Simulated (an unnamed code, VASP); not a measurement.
**Ca2SiN2 in VASP and in the unnamed code**

```xyz
10
Lattice="6.2121 0.0000 0.0000 0.0000 6.2121 0.0000 0.0000 0.0000 3.4607" Properties=species:S:1:pos:R:3 pbc="T T T"
Ca    4.0184    0.9124    1.7304
Ca    2.1937    5.2997    1.7304
Ca    0.9124    2.1937    1.7304
Ca    5.2997    4.0184    1.7304
Si    0.0000    0.0000    0.0000
Si    3.1060    3.1060    0.0000
N     1.1041    4.2101    0.0000
N     5.1080    2.0020    0.0000
N     4.2101    5.1080    0.0000
N     2.0020    1.1041    0.0000
```

Change from the starting cell: species swapped into the La2CdAu2 type (P4/mbm, No. 127).

Alike in both runs: functional PBE; k mesh 6 × 6 × 12; occupations gaussian, width 0.1 eV; no spin polarisation.

The unnamed code relaxed the structure, and its values are those at the end. VASP's run is a single point on that final structure, the one shown.

|  | VASP | unnamed code |
| --- | --- | --- |
| version | VASP 6.6.1 | unnamed code |
| potentials or method | VASP PAW PBE potentials, release 64 (Ca_sv, Si, N) | scalar-relativistic, plane waves, PAW |
| plane-wave cutoff (eV) | 600 | 420 |
| valence electrons in the cell | 68 | 68 |

The unnamed code gave:

| Item | Value |
| --- | --- |
| gap on the k mesh at the Fermi level (eV) | none |
| pressure (GPa) | 0.0 |
| rms of the force components (eV/Å) | 0.000 |

Question: Estimate VASP's values.

Answer: gap on the k mesh at the Fermi level (eV): none; pressure (GPa): 0.5; rms of the force components (eV/Å): 0.009.

A gap of «none» marks a metal or a gap that the smearing closes.

How long it took:

- unnamed code: 5.4 min of wall time on 1 thread of an Intel Xeon at 2.5 GHz (Skylake/Cascade Lake), started by `dft run input.yaml --threads 1 --pin off --max-ram 2560MiB --backend cpu --events-out ev --progress --plain --runs-dir out`.

Each time is that of a single run on a shared host, so it is rough. The unnamed code's time covers its whole relaxation, of 5 steps. The unnamed code was a development build.
